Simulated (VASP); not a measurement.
# CaO (F-43m) in VASP: notebook

CaO is run at these levels: r2SCAN; tasks: single point.

All numbers are computed with VASP 6.6.1; they aren't measurements. Logs are shortened: lines on timing, memory, paths and dates and some standing lists are left out, and cuts for length are marked.

### 1 The cell of the first run

Symmetry: F-43m, No. 216, cubic system. Conventional cell: a = 5.142 Å, b = 5.142 Å, c = 5.142 Å, α = 90.00°, β = 90.00°, γ = 90.00°. Within 2.9 Å of Ca (site symmetry -43m) lie 4 O at 2.23 Å. Within 2.9 Å of O (site symmetry -43m) lie 4 Ca at 2.23 Å.

### 2 Single point, r2SCAN (17.00 Å³/atom)

The input, POSCAR:

```
CaO
1.0
    0.0000000000      2.5712122682      2.5712122682
    2.5712122682      0.0000000000      2.5712122682
    2.5712122682      2.5712122682      0.0000000000
Ca O
1 1
Direct
    0.0000000000      0.0000000000      0.0000000000
    0.2500000000      0.2500000000      0.2500000000
```

The input, INCAR.step1:

```
SYSTEM = CaO
  PREC = Accurate
  ENCUT = 1480
  ISMEAR = 0
  SIGMA = 0.05
  LREAL = .FALSE.
  LASPH = .TRUE.
  NELM = 120
  NBANDS = 15
  GGA = PE
  ALGO = Normal
  EDIFF = 1E-5
  LWAVE = .TRUE.
  LCHARG = .FALSE.
  GGA_COMPAT = .FALSE.
```

The input, INCAR.step2:

```
SYSTEM = CaO
  PREC = Accurate
  ENCUT = 1480
  EDIFF = 1E-6
  ISMEAR = 0
  SIGMA = 0.05
  LREAL = .FALSE.
  LASPH = .TRUE.
  NELM = 120
  ALGO = Normal
  ISIF = 2
  LWAVE = .FALSE.
  LCHARG = .TRUE.
  METAGGA = R2SCAN
  LMIXTAU = .TRUE.
  LELF = .TRUE.
  LVHAR = .TRUE.
  NBANDS = 15
  ISTART = 1
  GGA_COMPAT = .FALSE.
```

The input, KPOINTS:

```
regular mesh
0
G
  8 8 8
  0 0 0
```

Potentials or basis: VASP PAW PBE potentials, release 64 (Ca_sv, O_h).

Run with:

```console
$ cat potpaw_PBE.64/Ca_sv/POTCAR potpaw_PBE.64/O_h/POTCAR > POTCAR
$ cp INCAR.step1 INCAR
$ mpirun -np 1 vasp_std > vasp.out
$ cp INCAR.step2 INCAR
$ mpirun -np 1 vasp_std > vasp.out
```

OUTCAR:

```text
SYSTEM = CaO
   PREC = Accurate
   ENCUT = 1480
   EDIFF = 1E-6
   ISMEAR = 0
   LREAL = .FALSE.
   LASPH = .TRUE.
   NELM = 120
   ISIF = 2
   METAGGA = R2SCAN
   ISTART = 1

 ion  position               nearest neighbor table
   1  0.000  0.000  0.000-   2 2.23   2 2.23   2 2.23   2 2.23
   2  0.250  0.250  0.250-   1 2.23   1 2.23   1 2.23   1 2.23

  LATTYP: Found a face centered cubic cell.
 ALAT       =     5.1424245364

  Lattice vectors:

 A1 = (   0.0000000000,   2.5712122682,   2.5712122682)
 A2 = (   2.5712122682,   0.0000000000,   2.5712122682)
 A3 = (   2.5712122682,   2.5712122682,   0.0000000000)

Analysis of symmetry for initial positions (statically):
=====================================================================
 Subroutine PRICEL returns:
 Original cell was already a primitive cell.

 Routine SETGRP: Setting up the symmetry group for a
 face centered cubic supercell.

 Subroutine GETGRP returns: Found 24 space group operations
 (whereof 24 operations were pure point group operations)
 out of a pool of 48 trial point group operations.

The static configuration has the point symmetry T_d .

Analysis of symmetry for dynamics (positions and initial velocities):
=====================================================================
 Subroutine PRICEL returns:
 Original cell was already a primitive cell.

 Routine SETGRP: Setting up the symmetry group for a
 face centered cubic supercell.

 Subroutine GETGRP returns: Found 24 space group operations
 (whereof 24 operations were pure point group operations)
 out of a pool of 48 trial point group operations.

The dynamic configuration has the point symmetry T_d .

 Subroutine INISYM returns: Found 24 space group operations
 (whereof 24 operations are pure point group operations),
 and found     1 'primitive' translations

----------------------------------------------------------------------------------------

                                     Primitive cell

  volume of cell :      33.9973

  direct lattice vectors                    reciprocal lattice vectors
     0.000000000  2.571212268  2.571212268    -0.194460802  0.194460802  0.194460802
     2.571212268  0.000000000  2.571212268     0.194460802 -0.194460802  0.194460802
     2.571212268  2.571212268  0.000000000     0.194460802  0.194460802 -0.194460802

  length of vectors
     3.636243261  3.636243261  3.636243261     0.336815989  0.336815989  0.336815989

  position of ions in fractional coordinates (direct lattice)
     0.000000000  0.000000000  0.000000000
     0.250000000  0.250000000  0.250000000

  ion indices of the primitive-cell ions
   primitive index   ion index
                 1           1
                 2           2

----------------------------------------------------------------------------------------

 KPOINTS: regular mesh

Automatic generation of k-mesh.
 Grid dimensions read from file:
 generate k-points for:    8    8    8

 Generating k-lattice:

  Cartesian coordinates                     Fractional coordinates (reciprocal lattice)
    -0.024307600  0.024307600  0.024307600     0.125000000  0.000000000  0.000000000
     0.024307600 -0.024307600  0.024307600     0.000000000  0.125000000  0.000000000
     0.024307600  0.024307600 -0.024307600     0.000000000  0.000000000  0.125000000

  Length of vectors
     0.042101999  0.042101999  0.042101999

  Shift w.r.t. Gamma in fractional coordinates (k-lattice)
     0.000000000  0.000000000  0.000000000

 Subroutine IBZKPT returns following result:
 ===========================================

 Found     29 irreducible k-points:

 Following reciprocal coordinates:
            Coordinates               Weight
  0.000000  0.000000  0.000000      1.000000
  0.125000  0.000000  0.000000      8.000000
  0.250000  0.000000  0.000000      8.000000
  0.375000  0.000000  0.000000      8.000000
  0.500000  0.000000  0.000000      4.000000
  0.125000  0.125000  0.000000      6.000000
[... 16 lines left out ...]
  0.500000  0.250000  0.125000     48.000000
 -0.375000  0.250000  0.125000     24.000000
 [... further k-points ...]
   k-points           NKPTS =     29   k-points in BZ     NKDIM =     29   number of bands    NBANDS=     15
   number of dos      NEDOS =    301   number of ions     NIONS =      2
   total plane-waves  NPLWV = 110592
   dimension x,y,z NGX =    48 NGY =   48 NGZ =   48
   dimension x,y,z NGXF=    96 NGYF=   96 NGZF=   96
   ions per type =               1   1
   NGX,Y,Z   is equivalent  to a cutoff of  21.95, 21.95, 21.95 a.u.
   NGXF,Y,Z  is equivalent  to a cutoff of  43.89, 43.89, 43.89 a.u.
 SYSTEM =  CaO
   PREC   = accura    normal or accurate (medium, high low for compatibility)
   ISTART =      1    job   : 0-new  1-cont  2-samecut
   ICHARG =      0    charge: 1-file 2-atom 10-const
   ISPIN  =      1    spin polarized calculation?
   LNONCOLLINEAR =      F non collinear calculations
   LSORBIT =      F    spin-orbit coupling
   LASPH  =      T    aspherical Exc in radial PAW
   ENCUT  = 1480.0 eV 108.78 Ry   10.43 a.u.  11.41 11.41 11.41*2*pi/ulx,y,z
   NELM   =    120;   NELMIN=  2; NELMDL=  0     # of ELM steps
   EDIFF  = 0.1E-05   stopping-criterion for ELM
   LREAL  =      F    real-space projection
   EDIFFG = 0.1E-04   stopping-criterion for IOM
   NSW    =      0    number of steps for IOM
   IBRION =     -1    ionic relax: 0-MD 1-quasi-New 2-CG
   NFREE  =      0    steps in history (QN), initial steepest desc. (CG)
   ISIF   =      2    stress and relaxation
   ISYM   =      2    0-nonsym 1-usesym 2-fastsym
   POTIM  = 0.5000    time-step for ionic-motion
   TEBEG  =    0.0;   TEEND  =   0.0 temperature during run
   PSTRESS=    0.0 pullay stress
   NELECT =      16.0000    total number of electrons
   NUPDOWN=      -1.0000    fix difference up-down
   EMIN   =  10.00;   EMAX   =-10.00  energy-range for DOS
   EFERMI =   0.00;   METHOD = LEGACY
   ISMEAR =     0;   SIGMA  =   0.05  broadening in eV -4-tet -1-fermi 0-gaus
   EFERMI_NEDOS =   21; number of points for ismear=-14 and -15
   IALGO  =     38    algorithm
   IMIX   =      4    mixing-type and parameters
     AMIX     =   0.40;   BMIX     =  1.00
     AMIX_MAG =   1.60;   BMIX_MAG =  1.00
  volume/ion in A,a.u.               =      17.00       114.71
  Fermi-wavevector in a.u.,A,eV,Ry     =   1.273406  2.406388 22.062702  1.621563
  Thomas-Fermi vector in A             =   2.406231
   LORBIT       =      0    0 simple, 1 ext, 2 COOP (PROOUT), +10 PAW based schemes
   METAGGA = R2SCAN    functional components
   LHFCALC =     F    Hartree Fock is set to
   AEXX    =    0.0000 exact exchange contribution
   IVDW    =     0    specifies the selected vdW correction
   LEPSILON=     F    determine dielectric tensor
   LRPA    =     F    only Hartree local field effects (RPA)
 non-spin polarized calculation
 Gauss-broadening in eV      SIGMA  =   0.05
  energy-cutoff  :     1480.00
  volume of cell :       34.00
 maximum number of plane-waves:      4477
 NGX is ok and might be reduce to    48

 number of electron      16.0000000 magnetization

 Free energy of the ion-electron system (eV)
  ---------------------------------------------------
  ext. energy  EPLUGINS =         0.00000000
  ---------------------------------------------------
  free energy    TOTEN  =       -18.93010600 eV

  energy without entropy =      -18.93010600  energy(sigma->0) =      -18.93010600

 E-fermi :   0.8354     XC(G=0):  -9.7770

 val. band max:        0.5620385645   @ k =  -0.2500   0.5000   0.2500
 cond. band min:       4.4383594104   @ k =   0.0000   0.0000   0.0000
 fundamental gap:      3.8763208460
 Fermi energy:         0.8354042482

 k-point     1 :       0.0000    0.0000    0.0000
  band No.  band energies     occupation
      1     -37.8184      2.00000
      2     -17.8691      2.00000
      3     -17.8691      2.00000
      4     -17.8691      2.00000
      5     -15.2617      2.00000
      6      -0.1458      2.00000
      7      -0.1458      2.00000
      8      -0.1458      2.00000
      9       4.4384      0.00000
     10       9.3884      0.00000
     11       9.3884      0.00000
     12      11.1243      0.00000
     13      11.1243      0.00000
     14      11.1243      0.00000
     15      18.3713      0.00000

 k-point     2 :       0.1250    0.0000    0.0000
  band No.  band energies     occupation
      1     -37.8102      2.00000
      2     -18.0447      2.00000
      3     -17.8785      2.00000
      4     -17.8785      2.00000
      5     -15.0928      2.00000
      6      -0.3042      2.00000
      7      -0.0977      2.00000
      8      -0.0977      2.00000
      9       4.9944      0.00000
     10       9.1910      0.00000
     11       9.1910      0.00000
     12      10.8703      0.00000
     13      11.3052      0.00000
     14      11.3052      0.00000
     15      16.5278      0.00000

 k-point     3 :       0.2500    0.0000    0.0000
  band No.  band energies     occupation
      1     -37.7904      2.00000
      2     -18.3984      2.00000
      3     -17.9013      2.00000
      4     -17.9013      2.00000
      5     -14.7624      2.00000
      6      -0.4954      2.00000
      7       0.0106      2.00000
      8       0.0106      2.00000
      9       6.1447      0.00000
     10       8.9968      0.00000
     11       8.9968      0.00000
     12      10.3834      0.00000
     13      11.4083      0.00000
     14      11.4083      0.00000
     15      14.4905      0.00000
[... 343 lines left out ...]
 k-point    23 :       0.5000    0.2500    0.1250
  band No.  band energies     occupation
      1     -37.7596      2.00000
      2     -18.7301      2.00000
      3     -18.0530      2.00000
      4     -17.9580      2.00000
      5     -14.3376      2.00000
      6      -0.4693      2.00000
      7       0.0570      2.00000
      8       0.2759      2.00000
      9       6.7402      0.00000
     10       8.0595      0.00000
     11       9.5342      0.00000
     12      10.7475      0.00000
     13      11.2634      0.00000
     14      11.7781      0.00000
     15      14.3595      0.00000

 k-point    24 :      -0.3750    0.2500    0.1250
  band No.  band energies     occupation
      1     -37.7530      2.00000
      2     -18.7987      2.00000
      3     -18.0761      2.00000
      4     -17.9711      2.00000
      5     -14.2609      2.00000
      6      -0.3081      2.00000
      7      -0.0322      2.00000
      8       0.3231      2.00000
      9       6.5962      0.00000
     10       8.1989      0.00000
     11       9.4315      0.00000
     12      10.9348      0.00000
     13      11.1113      0.00000
     14      12.1390      0.00000
     15      13.9807      0.00000

 [... further k-points ...]

------------------------ aborting loop because EDIFF is reached ----------------------------------------

  FORCE on cell =-STRESS in cart. coord.  units (eV):
  Direction    XX          YY          ZZ          XY          YZ          ZX
  --------------------------------------------------------------------------------------
  -------------------------------------------------------------------------------------
  Total        0.9742356      0.9742356      0.9742356      0.0000000      0.0000000      0.0000000
  in kB       45.9124824     45.9124824     45.9124824      0.0000000      0.0000000      0.0000000
  external PRESSURE =      45.9124824 kB  Pullay stress =       0.0000000 kB

 VOLUME and BASIS-vectors are now :
 -----------------------------------------------------------------------------
  energy-cutoff  :     1480.00
  volume of cell :       34.00
      direct lattice vectors                 reciprocal lattice vectors
     0.000000000  2.571212268  2.571212268    -0.194460802  0.194460802  0.194460802
     2.571212268  0.000000000  2.571212268     0.194460802 -0.194460802  0.194460802
     2.571212268  2.571212268  0.000000000     0.194460802  0.194460802 -0.194460802

 POSITION                                       TOTAL-FORCE (eV/Angst)
 -----------------------------------------------------------------------------------
      0.00000      0.00000      0.00000        -0.000000     -0.000000      0.000000
      1.28561      1.28561      1.28561         0.000000      0.000000     -0.000000
 -----------------------------------------------------------------------------------
    total drift:                                0.000000      0.000000      0.000000

  FREE ENERGIE OF THE ION-ELECTRON SYSTEM (eV)
  ---------------------------------------------------
  free  energy   TOTEN  =       -18.9301059975 eV

  energy  without entropy=      -18.9301059975  energy(sigma->0) =      -18.93010600
```

Run time: 4.3 min. Hardware: 1 thread of AMD EPYC 9R45 (Zen 5), shared host; peak memory 0.38 GiB.

Results:

```
Free energy            : -18.9301 eV
Pressure               : 4.6 GPa
Band gap on the k mesh : 3.88 eV (least direct gap 4.58 eV)
```

Caveat: the cell stands under pressure; the PAW data sets were made with another functional, which shifts forces and pressure a little.

### 3 Single point, r2SCAN (17.35 Å³/atom)

This run uses another cell than the first one, of 17.35 Å³/atom.

The input, POSCAR:

```
CaO
1.0
    0.0000000000      2.5889453269      2.5889453269
    2.5889453269      0.0000000000      2.5889453269
    2.5889453269      2.5889453269      0.0000000000
Ca O
1 1
Direct
    0.0000000000      0.0000000000      0.0000000000
    0.2500000000      0.2500000000      0.2500000000
```

The input, INCAR.step1:

```
SYSTEM = CaO
PREC     = Accurate       ! precision mode
ENCUT    = 1480           ! plane-wave cutoff, eV
ISMEAR   = 0              ! smearing method
SIGMA    = 0.05           ! smearing width, eV
LREAL    = .False.        ! projectors in reciprocal space
LASPH    = .True.         ! aspherical terms in the spheres
NELM     = 120            ! most SCF steps
NBANDS   = 15             ! bands
GGA      = PE             ! functional
ALGO     = Normal         ! electronic algorithm
EDIFF    = 1E-5           ! SCF threshold, eV
LWAVE    = .True.         ! write WAVECAR
LCHARG   = .False.        ! write CHGCAR
GGA_COMPAT= .False.
```

The input, INCAR.step2:

```
SYSTEM = CaO
PREC     = Accurate       ! precision mode
ENCUT    = 1480           ! plane-wave cutoff, eV
EDIFF    = 1E-6           ! SCF threshold, eV
ISMEAR   = 0              ! smearing method
SIGMA    = 0.05           ! smearing width, eV
LREAL    = .False.        ! projectors in reciprocal space
LASPH    = .True.         ! aspherical terms in the spheres
NELM     = 120            ! most SCF steps
ALGO     = Normal         ! electronic algorithm
ISIF     = 2              ! what is computed and relaxed
LWAVE    = .False.        ! write WAVECAR
LCHARG   = .False.        ! write CHGCAR
METAGGA  = R2SCAN         ! meta-GGA
LMIXTAU  = .True.       
NBANDS   = 15             ! bands
ISTART   = 1            
GGA_COMPAT= .False.
```

The input, KPOINTS:

```
Automatic mesh
0
Gamma
  8 8 8
  0 0 0
```

Potentials or basis: VASP PAW PBE potentials, release 64 (Ca_sv, O_h).

Run with:

```console
$ cat potpaw_PBE.64/Ca_sv/POTCAR potpaw_PBE.64/O_h/POTCAR > POTCAR
$ cp INCAR.step1 INCAR
$ mpirun -np 1 vasp_std > vasp.out
$ cp INCAR.step2 INCAR
$ mpirun -np 1 vasp_std > vasp.out
```

It took 5.4 min on 1 thread of AMD EPYC 7R13 (Zen 3), shared host; peak memory 0.38 GiB.

The run converged. Its results:

```
Free energy            : -18.9466 eV
Pressure               : 2.6 GPa
Band gap on the k mesh : 3.81 eV (least direct gap 4.47 eV)
```

Levels at points of the mesh, in eV from the valence-band top:
| k point | band 4 | band 5 | band 6 | band 7 | band 8 | band 9 | band 10 | band 11 | band 12 | band 13 |
| --- | --- | --- | --- | --- | --- | --- | --- | --- | --- | --- |
| (0.00, 0.00, 0.00) | -18.52 | -15.79 | -0.67 | -0.67 | -0.67 | 3.81 | 8.74 | 8.74 | 10.42 | 10.42 |
| (0.50, 0.00, 0.00) | -18.58 | -15.00 | -1.00 | -0.39 | -0.39 | 6.65 | 8.62 | 8.62 | 8.94 | 10.21 |
| (0.50, 0.50, 0.00) | -18.68 | -14.77 | -1.47 | 0.00 | 0.00 | 5.38 | 7.28 | 9.86 | 10.16 | 10.16 |

Caveat: the PAW data sets were made with another functional, which shifts forces and pressure a little.
